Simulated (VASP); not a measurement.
Here is a VASP 6.6.1 calculation.

The input POSCAR:

```
HfO2
1.0
    0.0000000000      2.5081467938      2.5081467938
    2.5081467938      0.0000000000      2.5081467938
    2.5081467938      2.5081467938      0.0000000000
Hf O
1 2
Direct
    0.0000000000      0.0000000000      0.0000000000
    0.2500000000      0.2500000000      0.2500000000
    0.7500000000      0.7500000000      0.7500000000
```

Contents of INCAR.step1:

```
ALGO = Normal
EDIFF = 1E-5
ENCUT = 660
GGA = PE
GGA_COMPAT = False
ISMEAR = 0
LASPH = True
LCHARG = False
LREAL = False
LWAVE = True
NBANDS = 18
NELM = 120
PREC = Accurate
SIGMA = 0.05
```

File INCAR.step2:

```
ALGO = Normal
EDIFF = 1E-6
ENCUT = 660
GGA_COMPAT = False
ISIF = 2
ISMEAR = 0
ISTART = 1
IVDW = 13
LASPH = True
LCHARG = False
LMIXTAU = True
LREAL = False
LWAVE = False
METAGGA = R2SCAN
NBANDS = 18
NELM = 120
PREC = Accurate
SIGMA = 0.05
VDW_A1 = 0.51559235
VDW_A2 = 5.77342911
VDW_S6 = 1.0
VDW_S8 = 0.6018749
```

The input KPOINTS:

```
k-points
0
Gamma
  8 8 8
```

Potentials or basis: VASP PAW PBE potentials, release 64 (Hf_pv, O).

Launch:

```bash
$ cat potpaw_PBE.64/Hf_pv/POTCAR potpaw_PBE.64/O/POTCAR > POTCAR
$ cp INCAR.step1 INCAR
$ mpirun -np 1 vasp_std > vasp.out
$ cp INCAR.step2 INCAR
$ mpirun -np 1 vasp_std > vasp.out
```

Task: Estimate the band gap on the k mesh.

Result: 4.39 eV.

Task: What does it give for the pressure?

Result: 1.2 GPa.

Caveat: the PAW data sets were made with another functional, which shifts forces and pressure a little; spin-orbit coupling is left out, which moves the levels of the heavy elements. A k mesh can miss the band edges.

The r2SCAN+D4 single point behind this (3 atoms in its input) took 94 s on one MPI rank of Intel Xeon (Emerald Rapids). The host was shared, so the time is rough.
